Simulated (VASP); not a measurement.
# TiNi (P1) in VASP: single point with r2SCAN

Aim: the single point of TiNi with r2SCAN.

All numbers are computed with VASP 6.6.1; they aren't measurements. Logs are shortened: lines on timing, memory, paths and dates and some standing lists are left out, and cuts for length are marked.

## (1) The cell of the first run

The typed cell holds 2 atoms: a = 2.992 Å, b = 3.025 Å, c = 3.002 Å, α = 90.95°, β = 88.82°, γ = 88.54°.

## (2) Single point, r2SCAN

The input, POSCAR:

```
TiNi
1.0
    2.9913410000      0.0385680000      0.0309960000
    0.0385680000      3.0249620000     -0.0252890000
    0.0309960000     -0.0252890000      3.0013630000
Ni Ti
1 1
Direct
    0.9889040000      0.0055560000      0.0193240000
    0.5148600000      0.4893110000      0.5024040000
```

The input, INCAR.step1:

```
PREC = Accurate ; ENCUT = 660
ISMEAR = -1 ; SIGMA = 0.1
LREAL = False ; LASPH = True
NELM = 120 ; NBANDS = 18
GGA = PE ; ALGO = Normal
EDIFF = 1E-5 ; LWAVE = True
LCHARG = False ; GGA_COMPAT = False
```

The input, INCAR.step2:

```
PREC = Accurate ; ENCUT = 660
EDIFF = 1E-6 ; ISMEAR = -1
SIGMA = 0.1 ; LREAL = False
LASPH = True ; NELM = 120
ALGO = Normal ; ISIF = 2
LWAVE = False ; LCHARG = False
METAGGA = R2SCAN ; LMIXTAU = True
NBANDS = 18 ; ISTART = 1
GGA_COMPAT = False
```

The input, KPOINTS:

```
regular mesh
0
Gamma
  5 5 5
```

Potentials or basis: VASP PAW PBE potentials, release 64 (Ni, Ti_sv).

The run is started by

```sh
$ cat potpaw_PBE.64/Ni/POTCAR potpaw_PBE.64/Ti_sv/POTCAR > POTCAR
$ cp INCAR.step1 INCAR
$ mpirun -np 1 vasp_std > vasp.out
$ cp INCAR.step2 INCAR
$ mpirun -np 1 vasp_std > vasp.out
```

OUTCAR:

```text
PREC = Accurate
   ENCUT = 660
   EDIFF = 1E-6
   ISMEAR = -1
   LREAL = False
   LASPH = True
   NELM = 120
   ISIF = 2
   METAGGA = R2SCAN
   ISTART = 1

 ion  position               nearest neighbor table
   1  0.989  0.006  0.019-   2 2.45   2 2.57   2 2.58   2 2.62   2 2.64   2 2.65   2 2.66   2 2.67

   2  0.515  0.489  0.502-   1 2.45   1 2.57   1 2.58   1 2.62   1 2.64   1 2.65   1 2.66   1 2.67

  LATTYP: Found a triclinic cell.
 ALAT       =     2.9917501936
 B/A-ratio  =     1.4310496468
 C/A-ratio  =     1.7530974169
 COS(alpha) =     0.0009279801
 COS(beta)  =     0.5733810217
 COS(gamma) =     0.7132134693

  Lattice vectors:

 A1 = (  -2.9913410000,  -0.0385680000,  -0.0309960000)
 A2 = (  -3.0223370000,  -0.0132790000,  -3.0323590000)
 A3 = (  -2.9989130000,  -3.0888190000,   2.9956560000)

Analysis of symmetry for initial positions (statically):
=====================================================================
 Subroutine PRICEL returns:
 Original cell was already a primitive cell.

 Routine SETGRP: Setting up the symmetry group for a
 triclinic supercell.

 Subroutine GETGRP returns: Found  1 space group operations
 (whereof  1 operations were pure point group operations)
 out of a pool of  2 trial point group operations.

The static configuration has the point symmetry C_1 .

Analysis of symmetry for dynamics (positions and initial velocities):
=====================================================================
 Subroutine PRICEL returns:
 Original cell was already a primitive cell.

 Routine SETGRP: Setting up the symmetry group for a
 triclinic supercell.

 Subroutine GETGRP returns: Found  1 space group operations
 (whereof  1 operations were pure point group operations)
 out of a pool of  2 trial point group operations.

The dynamic configuration has the point symmetry C_1 .

 Subroutine INISYM returns: Found  1 space group operations
 (whereof  1 operations are pure point group operations),
 and found     1 'primitive' translations

----------------------------------------------------------------------------------------

                                     Primitive cell

  volume of cell :      27.1491

  direct lattice vectors                    reciprocal lattice vectors
     2.991341000  0.038568000  0.030996000     0.334389733 -0.004292612 -0.003489515
     0.038568000  3.024962000 -0.025289000    -0.004292612  0.330661058  0.002830428
     0.030996000 -0.025289000  3.001363000    -0.003489515  0.002830428  0.333241844

  length of vectors
     2.991750194  3.025313558  3.001629581     0.334435490  0.330701033  0.333272133

  position of ions in fractional coordinates (direct lattice)
     0.988904000  0.005556000  0.019324000
     0.514860000  0.489311000  0.502404000

  ion indices of the primitive-cell ions
   primitive index   ion index
                 1           1
                 2           2

----------------------------------------------------------------------------------------

 KPOINTS: regular mesh

Automatic generation of k-mesh.
 Grid dimensions read from file:
 generate k-points for:    5    5    5

 Generating k-lattice:

  Cartesian coordinates                     Fractional coordinates (reciprocal lattice)
     0.066877947 -0.000858522 -0.000697903     0.200000000 -0.000000000 -0.000000000
    -0.000858522  0.066132212  0.000566086    -0.000000000  0.200000000  0.000000000
    -0.000697903  0.000566086  0.066648369     0.000000000  0.000000000  0.200000000

  Length of vectors
     0.066887098  0.066140207  0.066654427

  Shift w.r.t. Gamma in fractional coordinates (k-lattice)
     0.000000000  0.000000000  0.000000000

 Subroutine IBZKPT returns following result:
 ===========================================

 Found     63 irreducible k-points:

 Following reciprocal coordinates:
            Coordinates               Weight
  0.000000  0.000000  0.000000      1.000000
  0.200000 -0.000000  0.000000      2.000000
  0.400000 -0.000000  0.000000      2.000000
  0.000000  0.200000 -0.000000      2.000000
  0.200000  0.200000  0.000000      2.000000
  0.400000  0.200000  0.000000      2.000000
[... 16 lines left out ...]
 -0.200000  0.200000  0.200000      2.000000
  0.000000  0.400000  0.200000      2.000000
 [... further k-points ...]
   k-points           NKPTS =     63   k-points in BZ     NKDIM =     63   number of bands    NBANDS=     18
   number of dos      NEDOS =    301   number of ions     NIONS =      2
   total plane-waves  NPLWV =  21952
   dimension x,y,z NGX =    28 NGY =   28 NGZ =   28
   dimension x,y,z NGXF=    56 NGYF=   56 NGZF=   56
   ions per type =               1   1
   NGX,Y,Z   is equivalent  to a cutoff of  15.56, 15.39, 15.51 a.u.
   NGXF,Y,Z  is equivalent  to a cutoff of  31.12, 30.77, 31.02 a.u.
 SYSTEM =  unknown system
   PREC   = accura    normal or accurate (medium, high low for compatibility)
   ISTART =      1    job   : 0-new  1-cont  2-samecut
   ICHARG =      0    charge: 1-file 2-atom 10-const
   ISPIN  =      1    spin polarized calculation?
   LNONCOLLINEAR =      F non collinear calculations
   LSORBIT =      F    spin-orbit coupling
   LASPH  =      T    aspherical Exc in radial PAW
   ENCUT  =  660.0 eV  48.51 Ry    6.96 a.u.   6.27  6.34  6.29*2*pi/ulx,y,z
   NELM   =    120;   NELMIN=  2; NELMDL=  0     # of ELM steps
   EDIFF  = 0.1E-05   stopping-criterion for ELM
   LREAL  =      F    real-space projection
   EDIFFG = 0.1E-04   stopping-criterion for IOM
   NSW    =      0    number of steps for IOM
   IBRION =     -1    ionic relax: 0-MD 1-quasi-New 2-CG
   NFREE  =      0    steps in history (QN), initial steepest desc. (CG)
   ISIF   =      2    stress and relaxation
   ISYM   =      2    0-nonsym 1-usesym 2-fastsym
   POTIM  = 0.5000    time-step for ionic-motion
   TEBEG  =    0.0;   TEEND  =   0.0 temperature during run
   PSTRESS=    0.0 pullay stress
   NELECT =      22.0000    total number of electrons
   NUPDOWN=      -1.0000    fix difference up-down
   EMIN   =  10.00;   EMAX   =-10.00  energy-range for DOS
   EFERMI =   0.00;   METHOD = LEGACY
   ISMEAR =    -1;   SIGMA  =   0.10  broadening in eV -4-tet -1-fermi 0-gaus
   EFERMI_NEDOS =   21; number of points for ismear=-14 and -15
   IALGO  =     38    algorithm
   IMIX   =      4    mixing-type and parameters
     AMIX     =   0.40;   BMIX     =  1.00
     AMIX_MAG =   1.60;   BMIX_MAG =  1.00
  volume/ion in A,a.u.               =      13.57        91.61
  Fermi-wavevector in a.u.,A,eV,Ry     =   1.526268  2.884228 31.694683  2.329493
  Thomas-Fermi vector in A             =   2.634324
   LORBIT       =      0    0 simple, 1 ext, 2 COOP (PROOUT), +10 PAW based schemes
   METAGGA = R2SCAN    functional components
   LHFCALC =     F    Hartree Fock is set to
   AEXX    =    0.0000 exact exchange contribution
   IVDW    =     0    specifies the selected vdW correction
   LEPSILON=     F    determine dielectric tensor
   LRPA    =     F    only Hartree local field effects (RPA)
 non-spin polarized calculation
  energy-cutoff  :      660.00
  volume of cell :       27.15
 maximum number of plane-waves:      1056
 NGX is ok and might be reduce to    28
   NGX = 13   NGY = 13   NGZ = 13

 number of electron      22.0000001 magnetization

 Free energy of the ion-electron system (eV)
  ---------------------------------------------------
  ext. energy  EPLUGINS =         0.00000000
  ---------------------------------------------------
  free energy    TOTEN  =       -25.56793509 eV

  energy without entropy =      -25.49408549  energy(sigma->0) =      -25.53101029

 E-fermi :   9.2949     XC(G=0): -13.4498

 val. band max:        9.2789939592   @ k =   0.4000   0.4000   0.0000
 cond. band min:       9.3340650612   @ k =   0.4000  -0.0000   0.4000
 fundamental gap:      0.0550711020
 Fermi energy:         9.2949234918

 k-point     1 :       0.0000    0.0000    0.0000
  band No.  band energies     occupation
      1     -50.2834      2.00000
      2     -25.3528      2.00000
      3     -25.3340      2.00000
      4     -25.3257      2.00000
      5       1.1882      2.00000
      6       5.3942      2.00000
[... 10 lines left out ...]
     17      18.3891      0.00000
     18      18.5477      0.00000

 k-point     2 :       0.2000   -0.0000    0.0000
  band No.  band energies     occupation
      1     -50.2725      2.00000
      2     -25.4365      2.00000
      3     -25.3392      2.00000
      4     -25.3247      2.00000
      5       1.9778      2.00000
      6       5.6918      2.00000
[... 10 lines left out ...]
     17      19.7616      0.00000
     18      20.0243      0.00000

 k-point     3 :       0.4000   -0.0000    0.0000
  band No.  band energies     occupation
      1     -50.2548      2.00000
      2     -25.6018      2.00000
      3     -25.3267      2.00000
      4     -25.3113      2.00000
      5       3.9939      2.00000
      6       5.7915      2.00000
[... 10 lines left out ...]
     17      23.1094      0.00000
     18      23.4455      0.00000

 k-point     4 :       0.0000    0.2000   -0.0000
  band No.  band energies     occupation
      1     -50.2738      2.00000
      2     -25.4414      2.00000
      3     -25.3326      2.00000
      4     -25.3190      2.00000
      5       1.9610      2.00000
      6       5.6516      2.00000
[... 375 lines left out ...]
      4     -25.3949      2.00000
      5       4.9599      2.00000
      6       6.1061      2.00000
[... 10 lines left out ...]
     17      19.4289      0.00000
     18      19.7026      0.00000

 k-point    23 :      -0.2000    0.2000    0.2000
  band No.  band energies     occupation
      1     -50.2530      2.00000
      2     -25.4365      2.00000
      3     -25.4104      2.00000
      4     -25.4071      2.00000
      5       3.4413      2.00000
      6       6.1756      2.00000
[... 10 lines left out ...]
     17      17.2138      0.00000
     18      18.4547      0.00000

 k-point    24 :       0.0000    0.4000    0.2000
  band No.  band energies     occupation
      1     -50.2484      2.00000
      2     -25.5776      2.00000
      3     -25.4117      2.00000
      4     -25.3029      2.00000
      5       4.3722      2.00000
      6       5.8141      2.00000
[... 10 lines left out ...]
     17      19.3100      0.00000
     18      22.8699      0.00000

 [... further k-points ...]
[... 5 lines left out ...]
  --------------------------------------------------------------------------------------
  -------------------------------------------------------------------------------------
  Total       -0.1862066     -0.2785966     -0.1894917     -0.3070446      0.2212845     -0.2549928
  in kB      -10.9888141    -16.4411247    -11.1826768    -18.1199564     13.0589002    -15.0481684
  external PRESSURE =     -12.8708719 kB  Pullay stress =       0.0000000 kB

 VOLUME and BASIS-vectors are now :
 -----------------------------------------------------------------------------
  energy-cutoff  :      660.00
  volume of cell :       27.15
      direct lattice vectors                 reciprocal lattice vectors
     2.991341000  0.038568000  0.030996000     0.334389733 -0.004292612 -0.003489515
     0.038568000  3.024962000 -0.025289000    -0.004292612  0.330661058  0.002830428
     0.030996000 -0.025289000  3.001363000    -0.003489515  0.002830428  0.333241844

 POSITION                                       TOTAL-FORCE (eV/Angst)
 -----------------------------------------------------------------------------------
      2.95896      0.05446      0.08851         0.304331     -0.206632     -0.209307
      1.57457      1.48730      1.51148        -0.304331      0.206632      0.209307
 -----------------------------------------------------------------------------------
    total drift:                                0.000146     -0.000617     -0.000176

  FREE ENERGIE OF THE ION-ELECTRON SYSTEM (eV)
  ---------------------------------------------------
  free  energy   TOTEN  =       -25.5679350882 eV

  energy  without entropy=      -25.4940854935  energy(sigma->0) =      -25.53101029
```

Wall time 2.5 min (1 thread of Intel Xeon 8481C, shared host); peak memory 0.2 GiB.

What came out:

```
Free energy            : -25.5679 eV
Pressure               : -1.3 GPa
Largest force          : 0.423 eV/Å
Band gap on the k mesh : zero (bands 11 and 12 overlap by 1.37 eV)
```

Forces on the atoms (eV/Å):
```
Ni   0.304 -0.207 -0.209
Ti  -0.304  0.207  0.209
```

Caveat: the k points lie up to 0.42 Å⁻¹ apart, too coarse for converged energies and pressures of a metal; the PAW data sets were made with another functional, which shifts forces and pressure a little. Spin polarisation is off, so any magnetic state and its effect on volume and gap are missing.

The gap in the log of VASP goes by the Fermi energy; the results here count the filled bands.